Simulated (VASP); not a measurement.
# AlCo (WC type) (P-6m2) in VASP: a series of runs

The runs below take AlCo (WC type) through relaxation of cell and atoms, single point, with PBE.

Everything below comes from runs of VASP 6.6.1. Logs are shortened: lines on timing, memory, paths and dates and some standing lists are left out, and cuts for length are marked.

## 1. The cell of the first run

It takes space group P-6m2 (No. 187, hexagonal). The conventional cell has a = 2.526 Å, b = 2.526 Å, c = 3.609 Å, α = 90.00°, β = 90.00°, γ = 120.00°. Within 3.1 Å of Co (site symmetry -6m2) lie 6 Al at 2.32 Å and 6 Co at 2.53 Å. Al (site symmetry -6m2) has 6 Co at 2.32 Å and 6 Al at 2.53 Å within 3.1 Å.

## 2. Relaxation of cell and atoms, PBE, target pressure 50 GPa, at which the enthalpy is minimised

Input file INCAR:

```
PREC = Accurate
ENCUT = 600
EDIFF = 1E-6
ISMEAR = -1
SIGMA = 0.08
LREAL = F
LASPH = T
NELM = 60
ALGO = Normal
ISIF = 3
LWAVE = F
LCHARG = F
GGA = PE
IBRION = 2
NSW = 32
EDIFFG = -0.005
PSTRESS = 500.0
```

Input file KPOINTS:

```
regular mesh
0
Gamma
  15 15 13
```

Input file POSCAR:

```
AlCo
1.0
    2.5257615193      0.0000000000      0.0000000000
   -1.2628807596      2.1873736396      0.0000000000
    0.0000000000      0.0000000000      3.6088905824
Co Al
1 1
Direct
    0.0000000000      0.0000000000      0.0000000000
    0.3333333333      0.6666666667      0.5000000000
```

Potentials or basis: VASP PAW PBE potentials, release 64 (Co, Al).

Started as:

```console
cat potpaw_PBE.64/Co/POTCAR potpaw_PBE.64/Al/POTCAR > POTCAR
mpirun -np 1 vasp_std > vasp.out
```

OUTCAR:

```text
PREC = Accurate
   ENCUT = 600
   EDIFF = 1E-6
   ISMEAR = -1
   LREAL = F
   LASPH = T
   NELM = 60
   ISIF = 3
   GGA = PE
   IBRION = 2
   NSW = 32
   EDIFFG = -0.005
   PSTRESS = 500.0

 ion  position               nearest neighbor table
   1  0.000  0.000  0.000-   2 2.32   2 2.32   2 2.32   2 2.32   2 2.32   2 2.32
   2  0.333  0.667  0.500-   1 2.32   1 2.32   1 2.32   1 2.32   1 2.32   1 2.32

  LATTYP: Found a hexagonal cell.
 ALAT       =     2.5257615193
 C/A-ratio  =     1.4288326728

  Lattice vectors:

 A1 = (   2.5257615193,   0.0000000000,   0.0000000000)
 A2 = (  -1.2628807596,   2.1873736396,   0.0000000000)
 A3 = (   0.0000000000,   0.0000000000,   3.6088905824)

Analysis of symmetry for initial positions (statically):
=====================================================================
 Subroutine PRICEL returns:
 Original cell was already a primitive cell.

 Routine SETGRP: Setting up the symmetry group for a
 hexagonal supercell.

 Subroutine GETGRP returns: Found 12 space group operations
 (whereof 12 operations were pure point group operations)
 out of a pool of 24 trial point group operations.

The static configuration has the point symmetry D_3h.

Analysis of symmetry for dynamics (positions and initial velocities):
=====================================================================
 Subroutine PRICEL returns:
 Original cell was already a primitive cell.

 Routine SETGRP: Setting up the symmetry group for a
 hexagonal supercell.

 Subroutine GETGRP returns: Found 12 space group operations
 (whereof 12 operations were pure point group operations)
 out of a pool of 24 trial point group operations.

The dynamic configuration has the point symmetry D_3h.

 Subroutine INISYM returns: Found 12 space group operations
 (whereof 12 operations are pure point group operations),
 and found     1 'primitive' translations

----------------------------------------------------------------------------------------

                                     Primitive cell

  volume of cell :      19.9383

  direct lattice vectors                    reciprocal lattice vectors
     2.525761519  0.000000000  0.000000000     0.395920198  0.228584633  0.000000000
    -1.262880760  2.187373640  0.000000000     0.000000000  0.457169265  0.000000000
     0.000000000  0.000000000  3.608890582     0.000000000  0.000000000  0.277093466

  length of vectors
     2.525761519  2.525761519  3.608890582     0.457169265  0.457169265  0.277093466

  position of ions in fractional coordinates (direct lattice)
     0.000000000  0.000000000  0.000000000
     0.333333333  0.666666667  0.500000000

  ion indices of the primitive-cell ions
   primitive index   ion index
                 1           1
                 2           2

----------------------------------------------------------------------------------------

 KPOINTS: regular mesh

Automatic generation of k-mesh.
 Grid dimensions read from file:
 generate k-points for:   15   15   13

 Generating k-lattice:

  Cartesian coordinates                     Fractional coordinates (reciprocal lattice)
     0.026394680  0.015238976  0.000000000     0.066666667 -0.000000000  0.000000000
     0.000000000  0.030477951  0.000000000     0.000000000  0.066666667  0.000000000
     0.000000000  0.000000000  0.021314882     0.000000000  0.000000000  0.076923077

  Length of vectors
     0.030477951  0.030477951  0.021314882

  Shift w.r.t. Gamma in fractional coordinates (k-lattice)
     0.000000000  0.000000000  0.000000000

 Subroutine IBZKPT returns following result:
 ===========================================

 Found    189 irreducible k-points:

 Following reciprocal coordinates:
            Coordinates               Weight
  0.000000  0.000000  0.000000      1.000000
  0.066667  0.000000  0.000000      6.000000
  0.133333 -0.000000  0.000000      6.000000
  0.200000  0.000000  0.000000      6.000000
  0.266667 -0.000000  0.000000      6.000000
  0.333333  0.000000  0.000000      6.000000
[... 16 lines left out ...]
  0.333333  0.200000  0.000000     12.000000
  0.400000  0.200000  0.000000      6.000000
 [... further k-points ...]
   k-points           NKPTS =    189   k-points in BZ     NKDIM =    189   number of bands    NBANDS=     10
   number of dos      NEDOS =    301   number of ions     NIONS =      2
   total plane-waves  NPLWV =  12000
   dimension x,y,z NGX =    20 NGY =   20 NGZ =   30
   dimension x,y,z NGXF=    40 NGYF=   40 NGZF=   60
   ions per type =               1   1
   NGX,Y,Z   is equivalent  to a cutoff of  13.16, 13.16, 13.82 a.u.
   NGXF,Y,Z  is equivalent  to a cutoff of  26.33, 26.33, 27.64 a.u.
 SYSTEM =  unknown system
   PREC   = accura    normal or accurate (medium, high low for compatibility)
   ISTART =      0    job   : 0-new  1-cont  2-samecut
   ICHARG =      2    charge: 1-file 2-atom 10-const
   ISPIN  =      1    spin polarized calculation?
   LNONCOLLINEAR =      F non collinear calculations
   LSORBIT =      F    spin-orbit coupling
   LASPH  =      T    aspherical Exc in radial PAW
   ENCUT  =  600.0 eV  44.10 Ry    6.64 a.u.   5.04  5.04  7.21*2*pi/ulx,y,z
   NELM   =     60;   NELMIN=  2; NELMDL= -5     # of ELM steps
   EDIFF  = 0.1E-05   stopping-criterion for ELM
   LREAL  =      F    real-space projection
   EDIFFG = -.5E-02   stopping-criterion for IOM
   NSW    =     32    number of steps for IOM
   IBRION =      2    ionic relax: 0-MD 1-quasi-New 2-CG
   NFREE  =      1    steps in history (QN), initial steepest desc. (CG)
   ISIF   =      3    stress and relaxation
   ISYM   =      2    0-nonsym 1-usesym 2-fastsym
   POTIM  = 0.5000    time-step for ionic-motion
   TEBEG  =    0.0;   TEEND  =   0.0 temperature during run
   PSTRESS=  500.0 pullay stress
   NELECT =      12.0000    total number of electrons
   NUPDOWN=      -1.0000    fix difference up-down
   EMIN   =  10.00;   EMAX   =-10.00  energy-range for DOS
   EFERMI =   0.00;   METHOD = LEGACY
   ISMEAR =    -1;   SIGMA  =   0.08  broadening in eV -4-tet -1-fermi 0-gaus
   EFERMI_NEDOS =   21; number of points for ismear=-14 and -15
   IALGO  =     38    algorithm
   IMIX   =      4    mixing-type and parameters
     AMIX     =   0.40;   BMIX     =  1.00
     AMIX_MAG =   1.60;   BMIX_MAG =  1.00
  volume/ion in A,a.u.               =       9.97        67.28
  Fermi-wavevector in a.u.,A,eV,Ry     =   1.382204  2.611987 25.993777  1.910489
  Thomas-Fermi vector in A             =   2.506917
   LORBIT       =      0    0 simple, 1 ext, 2 COOP (PROOUT), +10 PAW based schemes
   GGA     = PE    functional components
   LHFCALC =     F    Hartree Fock is set to
   AEXX    =    0.0000 exact exchange contribution
   IVDW    =     0    specifies the selected vdW correction
   LEPSILON=     F    determine dielectric tensor
   LRPA    =     F    only Hartree local field effects (RPA)
 conjugate gradient relaxation of ions
 non-spin polarized calculation
  energy-cutoff  :      600.00
  volume of cell :       19.94
 maximum number of plane-waves:       676
   NGX = 11   NGY = 11   NGZ = 15

--------------------------------------- Ionic step        1  -------------------------------------------

 number of electron      12.0000003 magnetization

 Free energy of the ion-electron system (eV)
  ---------------------------------------------------
  ext. energy  EPLUGINS =         0.00000000
  ---------------------------------------------------
  free energy    TOTEN  =       -10.86578402 eV

  energy without entropy =      -10.83314785  energy(sigma->0) =      -10.84946593

------------------------ aborting loop because EDIFF is reached ----------------------------------------

  FORCE on cell =-STRESS in cart. coord.  units (eV):
  Direction    XX          YY          ZZ          XY          YZ          ZX
  --------------------------------------------------------------------------------------
  -------------------------------------------------------------------------------------
  Total        6.2126269      6.2126269      6.1575573      0.0000000      0.0000000     -0.0000000
  in kB      499.2255718    499.2255718    494.8003685      0.0000000      0.0000000     -0.0000000
  external PRESSURE =      -2.2494960 kB  Pullay stress =     500.0000000 kB
[... 137 lines left out ...]
  enthalpy is  TOTEN    =        -4.6435499281 eV   P V=        6.2162734138

--------------------------------------- Ionic step        5  -------------------------------------------

 number of electron      12.0000003 magnetization

 Free energy of the ion-electron system (eV)
  ---------------------------------------------------
  ext. energy  EPLUGINS =         0.00000000
  ---------------------------------------------------
  free energy    TOTEN  =       -10.86219246 eV

  energy without entropy =      -10.82954309  energy(sigma->0) =      -10.84586778

 E-fermi :  12.5923     XC(G=0): -13.0160

 val. band max:       12.5824494963   @ k =   0.1333   0.1333   0.2308
 cond. band min:      12.5972668912   @ k =   0.2000   0.0667   0.2308
 fundamental gap:      0.0148173949
 Fermi energy:        12.5923175109

 k-point     1 :       0.0000    0.0000    0.0000
  band No.  band energies     occupation
      1       0.4096      2.00000
      2       8.3468      2.00000
      3      10.8140      2.00000
      4      10.8140      2.00000
      5      10.9740      2.00000
      6      11.9143      1.99958
      7      11.9143      1.99958
      8      16.9320      0.00000
      9      27.4434      0.00000
     10      27.4434      0.00000
[... 287 lines left out ...]
 k-point    24 :       0.4000    0.2000    0.0000
  band No.  band energies     occupation
      1       7.2005      2.00000
      2       8.4558      2.00000
      3       9.2421      2.00000
      4       9.3281      2.00000
      5      10.6583      2.00000
      6      12.8509      0.07590
      7      14.4299      0.00000
      8      16.6943      0.00000
      9      19.4263      0.00000
     10      22.2821      0.00000

 [... further k-points ...]

------------------------ aborting loop because EDIFF is reached ----------------------------------------

  FORCE on cell =-STRESS in cart. coord.  units (eV):
  Direction    XX          YY          ZZ          XY          YZ          ZX
  --------------------------------------------------------------------------------------
  -------------------------------------------------------------------------------------
  Total        6.2100837      6.2100837      6.2153227      0.0000000      0.0000000      0.0000000
  in kB      499.3121783    499.3121783    499.7334113      0.0000000      0.0000000      0.0000000
  external PRESSURE =      -0.5474107 kB  Pullay stress =     500.0000000 kB
[... 17 lines left out ...]
  FREE ENERGIE OF THE ION-ELECTRON SYSTEM (eV)
  ---------------------------------------------------
  free  energy   TOTEN  =       -10.8621924618 eV

  energy  without entropy=      -10.8295430946  energy(sigma->0) =      -10.84586778

  enthalpy is  TOTEN    =        -4.6435541331 eV   P V=        6.2186383287

 reached required accuracy - stopping structural energy minimisation
```

Run time: 79 s. Hardware: 1 thread of AMD EPYC 9R14 (Zen 4), shared host; peak memory 0.15 GiB.

What came out:

* Free energy: -10.8622 eV
* Relaxed volume: 9.96 Å³/atom
* Relaxed cell: a = 2.526 Å, b = 2.526 Å, c = 3.605 Å, α = 90.00°, β = 90.00°, γ = 120.00°
* Space group after relaxing (to 0.1 Å): P-6m2 (No. 187)
* Energy change on relaxing (the run minimises the enthalpy): +1.8 meV/atom
* Ionic steps: 5
* Pressure after relaxing: 49.9 GPa
* Band gap on the k mesh: zero (bands 6 and 7 overlap by 2.02 eV)

The path:
```
step  energy change (eV)  largest force (eV/Å)  pressure (GPa)  volume (Å³)
   1              0.0000                0.0000           49.78        19.94
   2              0.0126                0.0000           50.50        19.90
   3              0.0065                0.0000           50.10        19.92
   4              0.0060                0.0000           50.09        19.92
   5              0.0036                0.0000           49.95        19.93
```

Final structure:
```
Co Al
1.0
     2.52638    0.00000    0.00000
    -1.26319    2.18791    0.00000
     0.00000    0.00000    3.60501
Co Al
1 1
Direct
  0.00000 0.00000 0.00000
  0.33333 0.66667 0.50000
```

Caveat: the cell is relaxed towards a set pressure, so the run minimises the enthalpy, not the energy; the run has no spin polarisation.

(Part 1 of 3 ends here.)
